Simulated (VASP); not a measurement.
# HfBi3O (P6/mmm) in VASP: further runs, part 2 of 2

VASP 6.6.1.

## 6. Relaxation of cell and atoms, PBE

This run uses another cell than the first one, of 28.82 Å³/atom.

INCAR reads:

```
SYSTEM = HfBi3O
  PREC = Accurate
  ENCUT = 600
  EDIFF = 1E-6
  ISMEAR = 0
  SIGMA = 0.1
  LREAL = .FALSE.
  LASPH = .TRUE.
  NELM = 60
  ALGO = Normal
  ISIF = 3
  LWAVE = .FALSE.
  LCHARG = .FALSE.
  GGA = PE
  IBRION = 2
  NSW = 100
  EDIFFG = -0.01
```

KPOINTS reads:

```
Automatic mesh
0
G
  6 6 10
  0 0 0
```

POSCAR reads:

```
HfBi3O
1.0
    6.5748893584      0.0000000000      0.0000000000
   -3.2874446792      5.6940212114      0.0000000000
    0.0000000000      0.0000000000      3.8487823463
Hf Bi O
1 3 1
Direct
    0.0000000000      0.0000000000      0.0000000000
    0.5000000000      0.0000000000      0.5000000000
    0.0000000000      0.5000000000      0.5000000000
    0.5000000000      0.5000000000      0.5000000000
    0.0000000000      0.0000000000      0.5000000000
```

Potentials or basis: VASP PAW PBE potentials, release 64 (Hf_pv, Bi_d, O).

Command:

```console
> cat potpaw_PBE.64/Hf_pv/POTCAR potpaw_PBE.64/Bi_d/POTCAR potpaw_PBE.64/O/POTCAR > POTCAR
> mpirun -np 1 vasp_std > vasp.out
```

OUTCAR:

```text
SYSTEM = HfBi3O
   PREC = Accurate
   ENCUT = 600
   EDIFF = 1E-6
   ISMEAR = 0
   LREAL = .FALSE.
   LASPH = .TRUE.
   NELM = 60
   ISIF = 3
   GGA = PE
   IBRION = 2
   NSW = 100
   EDIFFG = -0.01

 ion  position               nearest neighbor table
   1  0.000  0.000  0.000-   5 1.92   5 1.92   3 3.81   3 3.81   4 3.81   4 3.81   3 3.81   3 3.81
                             4 3.81   4 3.81   2 3.81   2 3.81   2 3.81   2 3.81
   2  0.500  0.000  0.500-   3 3.29   4 3.29   4 3.29   3 3.29   1 3.81   1 3.81   1 3.81   1 3.81

   3  0.000  0.500  0.500-   2 3.29   2 3.29   4 3.29   4 3.29   1 3.81   1 3.81   1 3.81   1 3.81

   4  0.500  0.500  0.500-   2 3.29   2 3.29   3 3.29   3 3.29   1 3.81   1 3.81   1 3.81   1 3.81

   5  0.000  0.000  0.500-   1 1.92   1 1.92

  LATTYP: Found a hexagonal cell.
 ALAT       =     6.5748893584
 C/A-ratio  =     0.5853759868

  Lattice vectors:

 A1 = (   6.5748893584,   0.0000000000,   0.0000000000)
 A2 = (  -3.2874446792,   5.6940212114,   0.0000000000)
 A3 = (   0.0000000000,   0.0000000000,   3.8487823463)

Analysis of symmetry for initial positions (statically):
=====================================================================
 Subroutine PRICEL returns:
 Original cell was already a primitive cell.

 Routine SETGRP: Setting up the symmetry group for a
 hexagonal supercell.

 Subroutine GETGRP returns: Found 24 space group operations
 (whereof 24 operations were pure point group operations)
 out of a pool of 24 trial point group operations.

The static configuration has the point symmetry D_6h.

Analysis of symmetry for dynamics (positions and initial velocities):
=====================================================================
 Subroutine PRICEL returns:
 Original cell was already a primitive cell.

 Routine SETGRP: Setting up the symmetry group for a
 hexagonal supercell.

 Subroutine GETGRP returns: Found 24 space group operations
 (whereof 24 operations were pure point group operations)
 out of a pool of 24 trial point group operations.

The dynamic configuration has the point symmetry D_6h.

[... 133 lines left out ...]
   LEPSILON=     F    determine dielectric tensor
   LRPA    =     F    only Hartree local field effects (RPA)
 conjugate gradient relaxation of ions
 non-spin polarized calculation
 Gauss-broadening in eV      SIGMA  =   0.10
  energy-cutoff  :      600.00
  volume of cell :      144.09
 maximum number of plane-waves:      4836
 NGX is ok and might be reduce to    54

--------------------------------------- Ionic step        1  -------------------------------------------

 number of electron      61.0000000 magnetization

 Free energy of the ion-electron system (eV)
  ---------------------------------------------------
  ext. energy  EPLUGINS =         0.00000000
  ---------------------------------------------------
  free energy    TOTEN  =       -28.90084234 eV

  energy without entropy =      -28.88287810  energy(sigma->0) =      -28.89186022

------------------------ aborting loop because EDIFF is reached ----------------------------------------

  FORCE on cell =-STRESS in cart. coord.  units (eV):
  Direction    XX          YY          ZZ          XY          YZ          ZX
  --------------------------------------------------------------------------------------
  -------------------------------------------------------------------------------------
  Total       -0.6965572     -0.6965572      0.3036312      0.0000000     -0.0000000      0.0000000
  in kB       -7.7452689     -7.7452689      3.3761834      0.0000000     -0.0000000      0.0000000
  external PRESSURE =      -4.0381181 kB  Pullay stress =       0.0000000 kB
[... 143 lines left out ...]
--------------------------------------- Ionic step        5  -------------------------------------------

 number of electron      60.9999990 magnetization

 Free energy of the ion-electron system (eV)
  ---------------------------------------------------
  ext. energy  EPLUGINS =         0.00000000
  ---------------------------------------------------
  free energy    TOTEN  =       -28.90607046 eV

  energy without entropy =      -28.88859500  energy(sigma->0) =      -28.89733273

 E-fermi :   5.7600     XC(G=0):  -9.7813

 val. band max:        5.7184581700   @ k =   0.3333  -0.0000   0.2000
 cond. band min:       5.7640695171   @ k =   0.3333   0.3333   0.1000
 fundamental gap:      0.0456113472
 Fermi energy:         5.7599543944

 k-point     1 :       0.0000    0.0000    0.0000
  band No.  band energies     occupation
      1     -26.4050      2.00000
      2     -26.4050      2.00000
      3     -26.3596      2.00000
      4     -17.2355      2.00000
      5     -17.1934      2.00000
      6     -17.1934      2.00000
[... 925 lines left out ...]
     35       7.8675      0.00000
     36       7.8747      0.00000

 [... further k-points ...]

------------------------ aborting loop because EDIFF is reached ----------------------------------------

  FORCE on cell =-STRESS in cart. coord.  units (eV):
  Direction    XX          YY          ZZ          XY          YZ          ZX
  --------------------------------------------------------------------------------------
  -------------------------------------------------------------------------------------
  Total        0.0065595      0.0065595      0.0106369      0.0000000     -0.0000000      0.0000000
  in kB        0.0738217      0.0738217      0.1197090      0.0000000     -0.0000000      0.0000000
  external PRESSURE =       0.0891175 kB  Pullay stress =       0.0000000 kB
[... 20 lines left out ...]
  FREE ENERGIE OF THE ION-ELECTRON SYSTEM (eV)
  ---------------------------------------------------
  free  energy   TOTEN  =       -28.9060704579 eV

  energy  without entropy=      -28.8885949979  energy(sigma->0) =      -28.89733273

 reached required accuracy - stopping structural energy minimisation
```

CONTCAR:

```text
HfBi3O
   1.00000000000000
     6.5278836686705093    0.0000000000000000    0.0000000000000000
    -3.2639418343352546    5.6533130899728450   -0.0000000000000000
    -0.0000000000000000   -0.0000000000000000    3.8576411298791045
  Hf              Bi              O
     1     3     1
Direct
     0.0000000000000000    0.0000000000000000    0.0000000000000000
     0.5000000000000000    0.0000000000000000    0.5000000000000000
     0.0000000000000000    0.5000000000000000    0.5000000000000000
     0.5000000000000000    0.5000000000000000    0.5000000000000000
     0.0000000000000000    0.0000000000000000    0.5000000000000000

  0.00000000E+00  0.00000000E+00  0.00000000E+00
  0.00000000E+00  0.00000000E+00  0.00000000E+00
  0.00000000E+00  0.00000000E+00  0.00000000E+00
  0.00000000E+00  0.00000000E+00  0.00000000E+00
  0.00000000E+00  0.00000000E+00  0.00000000E+00
```

Wall time 15 min (1 thread of Intel Xeon Platinum 8488C (Sapphire Rapids), shared host); peak memory 0.46 GiB.

What came out:

```
Free energy                           : -28.9061 eV
Relaxed volume                        : 28.47 Å³/atom
Relaxed cell                          : a = 6.528 Å, b = 6.528 Å, c = 3.858 Å, α = 90.00°, β = 90.00°, γ = 120.00°
Space group after relaxing (to 0.1 Å) : P6/mmm (No. 191)
Energy gained by relaxing             : 1.0 meV/atom
Ionic steps                           : 5
Pressure after relaxing               : 0.0 GPa
Band gap on the k mesh                : zero (an odd number of electrons rules out a gap without spin polarisation)
```

The path:
```tsv
step	energy change (eV)	largest force (eV/Å)	pressure (GPa)	volume (Å³)
1	0.0000	0.0000	-0.40	144.09
2	-0.0051	0.0000	-0.11	142.58
3	-0.0052	0.0000	-0.11	142.54
4	-0.0051	0.0000	0.16	142.11
5	-0.0052	0.0000	0.01	142.36
```

Final structure:
```
Hf Bi O
1.0
     6.52788    0.00000    0.00000
    -3.26394    5.65331    0.00000
     0.00000    0.00000    3.85764
Hf Bi O
1 3 1
Direct
  0.00000 0.00000 0.00000
  0.50000 0.00000 0.50000
  0.00000 0.50000 0.50000
  0.50000 0.50000 0.50000
  0.00000 0.00000 0.50000
```

Levels at points of the mesh, in eV from the Fermi level:
```tsv
k point	band 29	band 30	band 31	band 32	band 33	band 34
(0.00, 0.00, 0.00)	-0.46	0.28	0.90	0.90	1.25	1.25
(0.50, 0.00, 0.00)	-0.46	-0.25	0.13	0.69	0.99	1.71
(0.00, 0.00, 0.50)	-1.84	-1.06	-1.06	1.54	2.04	2.04
(0.50, 0.00, 0.50)	-1.60	-0.31	-0.10	0.21	0.34	0.65
```

Caveat: spin-orbit coupling is left out, which moves the levels of the heavy elements.

## 7. Summary

| task | cell | k mesh | cutoff (eV) | gap on the mesh (eV) | pressure (GPa) | relaxed volume (Å³/atom) |
| --- | --- | --- | --- | --- | --- | --- |
| single point | a = 4.676, b = 4.676, c = 7.092 Å, angles 90.0, 90.0, 120.0°, 5 atoms | 6 × 6 × 4 | 520 | none | 76.7 | - |
| single point | a = 6.575, b = 6.575, c = 3.849 Å, angles 90.0, 90.0, 120.0°, 5 atoms | 6 × 6 × 4 | 520 | none | -0.3 | - |
| single point | a = 6.531, b = 6.531, c = 3.868 Å, angles 90.0, 90.0, 120.0°, 5 atoms | 6 × 6 × 10 | 520 | none | -0.4 | - |
| relaxation of cell and atoms | relaxed from a = 4.676, b = 4.676, c = 7.092 Å, angles 90.0, 90.0, 120.0°, 5 atoms | 6 × 6 × 4 | 600 | none | 0.0 | 27.43 |
| relaxation of cell and atoms | relaxed from a = 6.575, b = 6.575, c = 3.849 Å, angles 90.0, 90.0, 120.0°, 5 atoms | 6 × 6 × 10 | 600 | none | 0.0 | 28.47 |

Alike in all rows: level PBE; potentials or basis VASP PAW PBE potentials, release 64 (Hf_pv, Bi_d, O); no spin polarisation; smearing gaussian 0.1 eV.

Caveats: some runs use coarse meshes; spin-orbit coupling is left out, which moves the levels of the heavy elements; the stress differs along the axes, from -7 to 118 GPa (at least some runs); a cell axis changed by over 15 % at a fixed basis, so the end point is rough (at least some runs).

Total energies depend on the potentials used, so only differences within one code and one set of settings carry meaning.

The gap in the log of VASP goes by the Fermi energy; the results here count the filled bands.